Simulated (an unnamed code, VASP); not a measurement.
Zr5N2 in VASP and in the unnamed code

```
Zr N
1.0
     3.18000    0.00000    0.00000
    -1.59000    2.75396    0.00000
     0.00000    0.00000   12.50000
Zr N
5 2
Direct
  0.66667 0.33333 0.80000
  0.33333 0.66667 0.60000
  0.33333 0.66667 0.20000
  0.66667 0.33333 0.40000
  0.00000 0.00000 0.00000
  0.00000 0.00000 0.70000
  0.00000 0.00000 0.30000
```

Alike in both runs: task relaxation of cell and atoms; functional PBE; k mesh 6 × 6 × 2; occupations gaussian, width 0.2 eV; no spin polarisation.

```csv
,VASP,unnamed code
version,VASP 6.6.1,unnamed code
potentials or method,"VASP PAW PBE potentials, release 64 (Zr_sv, N)","scalar-relativistic, plane waves, PAW"
plane-wave cutoff (eV),600,420
valence electrons in the cell,70,70
```

```tsv
	VASP	unnamed code	unnamed code less VASP
gap on the k mesh at the Fermi level, each at its own relaxed structure (eV)	none	none	-
relaxed volume (Å³/atom)	17.53	17.47	-0.055
relaxed length of the cell vector where the two differ most in proportion (Å)	13.237	13.206	-0.0304
```

A gap of «none» marks a metal or a gap that the smearing closes.

The k mesh is coarse, so the values compare programs but aren't converged.

Cost of the runs:

- unnamed code: 16 s of wall time on 1 thread of an Intel Xeon 6975P-C (Granite Rapids), started by `dft run input.yaml --threads 1 --pin off --max-ram 2560MiB --backend cpu --events-out ev --progress --plain --runs-dir out`.

Each run was timed once on a shared host, so it is rough. The unnamed code's time covers its whole relaxation, of 5 steps. The unnamed code was a development build.
